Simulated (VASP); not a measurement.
Set up this calculation in VASP 6.6.1, as the native input.

```yaml
Task: single point
Functional: PBE
Potentials_or_basis: VASP PAW PBE potentials, release 64 (Al, Ni)
Cutoff: 600 eV
k_mesh: 18 × 18 × 8
Occupations: gaussian, width 0.1 eV
Spin: no spin polarisation
Dipole_correction: no
Further_INCAR_settings: ALGO = Normal; EDIFF = 1e-06; NBANDS = 18
```

The structure of AlNi2 lies in POSCAR:

```
AlNi2
1.0
    2.6457567717      0.0000000000      0.0000000000
   -1.3228783858      2.2912925766      0.0000000000
    0.0000000000      0.0000000000      6.1717777227
Al Ni
1 2
Direct
    0.0000000000      0.0000000000      0.0000000000
    0.3333333333      0.6666666667      0.6923495059
    0.3333333333      0.6666666667      0.3076504941
```

The cell was built from a structure type or drawn by symmetry, and may not be a known phase.

One way to write it, as run:

INCAR

```
PREC = Accurate ; ENCUT = 600
EDIFF = 1E-6 ; ISMEAR = 0
SIGMA = 0.1 ; LREAL = F
LASPH = T ; NELM = 120
ALGO = Normal ; ISIF = 2
LWAVE = F ; LCHARG = T
GGA = PE ; LELF = T
LVHAR = T ; NBANDS = 18
GGA_COMPAT = F
```

KPOINTS

```
Automatic mesh
0
Gamma
  18 18 8
```

Potentials or basis: VASP PAW PBE potentials, release 64 (Al, Ni).

Run with:

```sh
$ cat potpaw_PBE.64/Al/POTCAR potpaw_PBE.64/Ni/POTCAR > POTCAR
$ mpirun -np 1 vasp_std > vasp.out
```

Results of the run:

```json
{
 "Pressure": "0.1 GPa",
 "Largest force": "0.011 eV/Å",
 "Band gap on the k mesh": "zero (an odd number of electrons rules out a gap without spin polarisation)"
}
```

Run time: 2.9 min on 1 thread of AMD EPYC 7R13, on a shared host, peak memory 0.25 GiB.
